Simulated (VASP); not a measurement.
A run of VASP 6.6.1 is set up as follows.

The input INCAR:

```
PREC     = Accurate       # precision mode
ENCUT    = 600            # plane-wave cutoff, eV
EDIFF    = 1E-7           # SCF threshold, eV
ISMEAR   = 0              # smearing method
SIGMA    = 0.1            # smearing width, eV
LREAL    = Auto         
LASPH    = T              # aspherical terms in the spheres
NELM     = 80             # most SCF steps
ALGO     = Normal         # electronic algorithm
ISIF     = 3              # what is computed and relaxed
LWAVE    = F              # write WAVECAR
LCHARG   = F              # write CHGCAR
GGA      = PE             # functional
IBRION   = 2              # ionic algorithm
NSW      = 100            # ionic steps
EDIFFG   = -0.01          # ionic threshold
```

Contents of KPOINTS:

```
regular mesh
0
Gamma
  6 6 6
```

File POSCAR:

```
Rb2MgGaC6N6
1.0
    0.0000000000      5.4545729166      5.4545729166
    5.4545729166      0.0000000000      5.4545729166
    5.4545729166      5.4545729166      0.0000000000
Rb Mg Ga C N
2 1 1 6 6
Direct
    0.2500000000      0.2500000000      0.2500000000
    0.7500000000      0.7500000000      0.7500000000
    0.0000000000      0.0000000000      0.0000000000
    0.5000000000      0.5000000000      0.5000000000
    0.7935505894      0.2064494106      0.2064494106
    0.2064494106      0.7935505894      0.2064494106
    0.2064494106      0.2064494106      0.7935505894
    0.2064494106      0.7935505894      0.7935505894
    0.7935505894      0.2064494106      0.7935505894
    0.7935505894      0.7935505894      0.2064494106
    0.6853906557      0.3146093443      0.3146093443
    0.3146093443      0.6853906557      0.3146093443
    0.3146093443      0.3146093443      0.6853906557
    0.3146093443      0.6853906557      0.6853906557
    0.6853906557      0.3146093443      0.6853906557
    0.6853906557      0.6853906557      0.3146093443
```

Potentials or basis: VASP PAW PBE potentials, release 64 (Rb_sv, Mg, Ga_d, C, N).

Run with:

```console
$ cat potpaw_PBE.64/Rb_sv/POTCAR potpaw_PBE.64/Mg/POTCAR potpaw_PBE.64/Ga_d/POTCAR potpaw_PBE.64/C/POTCAR potpaw_PBE.64/N/POTCAR > POTCAR
$ mpirun -np 1 vasp_std > vasp.out
```

Task: Predict the relaxed cell.

Result: a = 7.720 Å, b = 7.720 Å, c = 7.720 Å, α = 60.00°, β = 60.00°, γ = 60.00°.

Task: Estimate the band gap on the k mesh.

Result: Zero (an odd number of electrons rules out a gap without spin polarisation).

Step by step:
| step | energy change (eV) | largest force (eV/Å) | pressure (GPa) | volume (Å³) |
| --- | --- | --- | --- | --- |
| 1 | 0.0000 | 0.3548 | 0.44 | 324.57 |
| 2 | 0.3195 | 3.2396 | -3.26 | 327.19 |
| 3 | -0.0034 | 0.0308 | 0.06 | 324.81 |
| 4 | -0.0034 | 0.0233 | 0.07 | 324.80 |
| 5 | -0.0034 | 0.0163 | 0.08 | 324.80 |
| 6 | -0.0036 | 0.0104 | 0.02 | 325.16 |
| 7 | -0.0036 | 0.0077 | -0.01 | 325.33 |

Caveat: an odd number of electrons without spin polarisation forces a metal; a magnetic or distorted state may lie lower.

Run time: the PBE cell relaxation behind this (16 atoms in its input) needed 52 min of wall time on one MPI rank of Intel Xeon Platinum 8488C (Sapphire Rapids). The host was shared, so the time is rough.
